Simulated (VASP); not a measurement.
Runs of VASP 6.6.1 on GdO. Symmetry: F-43m, No. 216, cubic system. The conventional cell has a = 5.400 Å, b = 5.400 Å, c = 5.400 Å, α = 90.00°, β = 90.00°, γ = 90.00°. Within 3.1 Å of Gd (site symmetry -43m) lie 4 O at 2.34 Å. O (site symmetry -43m) has 4 Gd at 2.34 Å within 3.1 Å. 

| level | share of exact exchange | screening parameter | gap on the mesh (eV) | pressure (GPa) | moment (μB) |
| --- | --- | --- | --- | --- | --- |
| PBE-based global hybrid with 15 % exact exchange | 0.15 | - | none | -1.6 | 7.98 |
| r2SCANh | 0.1 | - | none | -2.5 | 7.98 |
| HF | 1 | - | (b) | (a) | 8.00 |
| PBEsol-based screened hybrid with 25 % exact exchange | 0.25 | 0.207 1/Å | none | -4.7 | 7.98 |
| PBEsol-based global hybrid with 25 % exact exchange | 0.25 | - | none | -4.8 | 7.98 |

Alike in all rows: task single point; potentials or basis VASP PAW PBE potentials, release 64 (Gd, O); spin collinear, ferromagnetic start; cell as given; k mesh 5 × 5 × 5; cutoff (eV) 520; smearing fermi-dirac 0.05 eV.

Q: Estimate the missing entries.

A: (a) 4.6; (b) 6.16.

Caveats: some runs use coarse meshes; the PAW data sets were made with another functional, which shifts forces and pressure a little; spin-orbit coupling is left out, which moves the levels of the heavy elements; a cell with one magnetic atom can't hold antiferromagnetic order, which such compounds often take; the cell stands under pressure (at least some runs); an odd mesh through Γ misses points on the zone boundary, where band edges can lie (at least some runs).

A k mesh can miss the band edges, and the runs leave out spin-orbit coupling on Gd.

A gap of «none» marks levels without a gap at the run's occupations.

Timing: 5 timed runs behind this (inputs of 2 atoms) took 20 to 59 min of wall time each (median 49 min), on 4 MPI ranks of various AMD EPYC and Intel Xeon processors. For example: r2SCANh single point, 49 min; HF single point, 55 min. Launch command: `mpirun -np 4 vasp_std > vasp.out`. The times give a sense of scale, and aren't a controlled comparison. The hosts were shared with other jobs, which can slow a run.
